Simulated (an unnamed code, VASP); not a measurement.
Two plane-wave programs on TaTi5N6

```
Ti Ta N
1.0
     3.03178    0.00000    0.00000
     0.00000    3.03178    0.00000
     0.00000    0.00000   12.81231
Ti Ta N
5 1 6
Direct
  0.00000 0.00000 0.00000
  0.50000 0.50000 0.16510
  0.00000 0.00000 0.32695
  0.00000 0.00000 0.67305
  0.50000 0.50000 0.83490
  0.50000 0.50000 0.50000
  0.00000 0.00000 0.16446
  0.50000 0.50000 0.33048
  0.00000 0.00000 0.50000
  0.50000 0.50000 0.66952
  0.00000 0.00000 0.83554
  0.50000 0.50000 0.00000
```

Alike in both runs: functional PBE; k mesh 12 × 12 × 4; occupations gaussian, width 0.1 eV; no spin polarisation.

The unnamed code relaxed the structure, and its values are those at the end. VASP's run is a single point on that final structure, the one shown.

```csv
,VASP,unnamed code
version,VASP 6.6.1,unnamed code
potentials or method,"VASP PAW PBE potentials, release 64 (Ti_sv, Ta_pv, N), cutoff 520 eV","scalar-relativistic, plane waves, PAW"
valence electrons in the cell,101,103
```

The unnamed code gave:

| Item | Value |
| --- | --- |
| gap on the k mesh at the Fermi level (eV) | none |
| pressure (GPa) | 0.0 |
| rms of the force components (eV/Å) | 0.003 |

**Question.** What did VASP give for the same quantities?

**Answer.** gap on the k mesh at the Fermi level (eV): none; pressure (GPa): 0.5; rms of the force components (eV/Å): 0.004.

A gap of «none» marks a metal or a gap that the smearing closes. With one functional, cell and mesh, what is left measures potentials, basis and numerics. VASP's potentials hold 101 valence electrons a cell and the unnamed code's 103, so a difference there can come from the potentials and not from the codes.

Neither program's run includes spin-orbit coupling.

Run times:

- unnamed code: 6.2 min of wall time on 1 thread of an Intel Xeon at 2.5 GHz (Skylake/Cascade Lake), started by `dft run input.yaml --threads 1 --pin off --max-ram 2560MiB --backend cpu --events-out ev --progress --plain --runs-dir out`.

Each run was timed once on a shared host, so it is rough. The unnamed code's time covers its whole relaxation, of 4 steps. The unnamed code was a development build. These times show the scale of the cost.
